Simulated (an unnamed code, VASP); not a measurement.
Ti in VASP and in the unnamed code

```
Ti
1.0
     5.29313    0.00000    0.00000
     0.00000    5.68022    0.00000
     0.00000    0.00000   31.13633
Ti
16
Direct
  0.87669 0.16287 0.51496
  0.37156 0.88441 0.51615
  0.87889 0.63749 0.54045
  0.37341 0.40553 0.53818
  0.15435 0.13784 0.60062
  0.65891 0.91024 0.60073
  0.20353 0.65259 0.60672
  0.68243 0.38083 0.60590
  0.89653 0.14151 0.68021
  0.38946 0.90801 0.67934
  0.86136 0.65110 0.67863
  0.37352 0.39065 0.68146
  0.19421 0.14365 0.75149
  0.69123 0.89904 0.74911
  0.17938 0.65264 0.74650
  0.69313 0.39387 0.74815
```

Alike in both runs: task single point; functional PBE; k mesh 7 × 6 × 1; occupations gaussian, width 0.1 eV; no spin polarisation.

|  | VASP | unnamed code |
| --- | --- | --- |
| version | VASP 6.6.1 | unnamed code |
| potentials or method | VASP PAW PBE potentials, release 64 (Ti_sv) | scalar-relativistic, plane waves, PAW |
| plane-wave cutoff (eV) | 520 | 420 |
| valence electrons in the cell | 192 | 192 |

|  | VASP | unnamed code | unnamed code less VASP |
| --- | --- | --- | --- |
| gap on the k mesh at the Fermi level (eV) | none | none | - |
| rms of the force components (eV/Å) | 0.309 | 0.307 | -0.0018 |

Atom by atom the forces differ by 0.008 eV/Å (rms over components). A gap of «none» marks a metal or a gap that the smearing closes. With one functional, cell and mesh, what is left measures potentials, basis and numerics. The unnamed code's warnings: xc potential rough in thin density.

Run times:

|  | VASP | unnamed code |
| --- | --- | --- |
| wall time | not given | 47 s |
| run on | 1 MPI rank | 8 threads |
| processor | Intel Xeon Platinum 8481C (Sapphire Rapids) | Intel Xeon Platinum 8488C (Sapphire Rapids) |
| GPUs | 1 NVIDIA H100 GPU | none |
| launch command | `mpirun -np 1 vasp_std > vasp.out` | `dft run input.yaml --threads 8 --pin off --max-ram 20480MiB --backend cpu --events-out ev --progress --plain --runs-dir out` |

Each run was timed once on a host shared with other jobs, which can slow it. A run may also have computed things that aren't shown. The unnamed code was a development build. These times show the scale of the cost.
